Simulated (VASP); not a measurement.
Ti: relaxation of cell and atoms with r2SCAN

The system is Ti.

```
CELL_PARAMETERS angstrom
2.69000 0.00000 0.00000
0.00000 2.69000 0.00000
0.00000 0.00000 2.69000
ATOMIC_POSITIONS crystal
Ti 0.00000 0.00000 0.00000
```

This isn't the form of Ti at room conditions, which is hcp.

```
Program                : VASP 6.6.1
Task                   : relaxation of cell and atoms
Functional             : r2SCAN
Potentials or basis    : VASP PAW PBE potentials, release 64 (Ti_sv)
Cutoff                 : 550 eV
k mesh                 : 8 × 8 × 8
Occupations            : fermi-dirac, width 0.1 eV
Spin                   : no spin polarisation
Dipole correction      : no
Further INCAR settings : ALGO = Normal; EDIFF = 1e-07; IBRION = 2; EDIFFG = -0.02; NSW = 50; ISIF = 3
```

| Item | Value |
| --- | --- |
| Relaxed volume | 18.37 Å³/atom |
| Relaxed cell | a = 2.639 Å, b = 2.639 Å, c = 2.639 Å, α = 90.00°, β = 90.00°, γ = 90.00° |
| Space group after relaxing (to 0.1 Å) | Pm-3m (No. 221) |
| Energy gained by relaxing | 15.4 meV/atom |
| Ionic steps | 3 |
| Pressure after relaxing | 0.0 GPa |
| Band gap on the k mesh | zero (bands 6 and 7 overlap by 2.05 eV) |

The path:
| step | energy change (eV) | largest force (eV/Å) | pressure (GPa) | volume (Å³) |
| --- | --- | --- | --- | --- |
| 1 | 0.0000 | 0.0000 | -4.33 | 19.47 |
| 2 | -0.0135 | 0.0000 | 1.65 | 18.02 |
| 3 | -0.0154 | 0.0000 | 0.01 | 18.37 |

Final structure:
```xyz
1
Lattice="2.6387 0.0000 0.0000 0.0000 2.6387 0.0000 0.0000 0.0000 2.6387" Properties=species:S:1:pos:R:3 pbc="T T T"
Ti    0.0000    0.0000    0.0000
```

Levels at points of the mesh, in eV from the Fermi level:
| k point | band 3 | band 4 | band 5 | band 6 | band 7 | band 8 | band 9 | band 10 |
| --- | --- | --- | --- | --- | --- | --- | --- | --- |
| (0.00, 0.00, 0.00) | -33.57 | -33.57 | -6.06 | -1.38 | -1.38 | 4.31 | 4.31 | 4.31 |
| (0.50, 0.00, 0.00) | -33.49 | -33.49 | -1.90 | -0.62 | -0.46 | 2.39 | 2.39 | 4.48 |
| (0.50, 0.50, 0.00) | -34.34 | -33.42 | -2.74 | -0.10 | 2.83 | 2.83 | 5.22 | 5.37 |
| (0.50, 0.50, 0.50) | -34.22 | -34.22 | -1.05 | -1.05 | -1.05 | 5.33 | 5.33 | 9.25 |

Run time: 2.8 min on 1 thread of Intel Xeon 8481C (shared host), peak memory 0.15 GiB.

Caveat: the PAW data sets were made with another functional, which shifts forces and pressure a little.
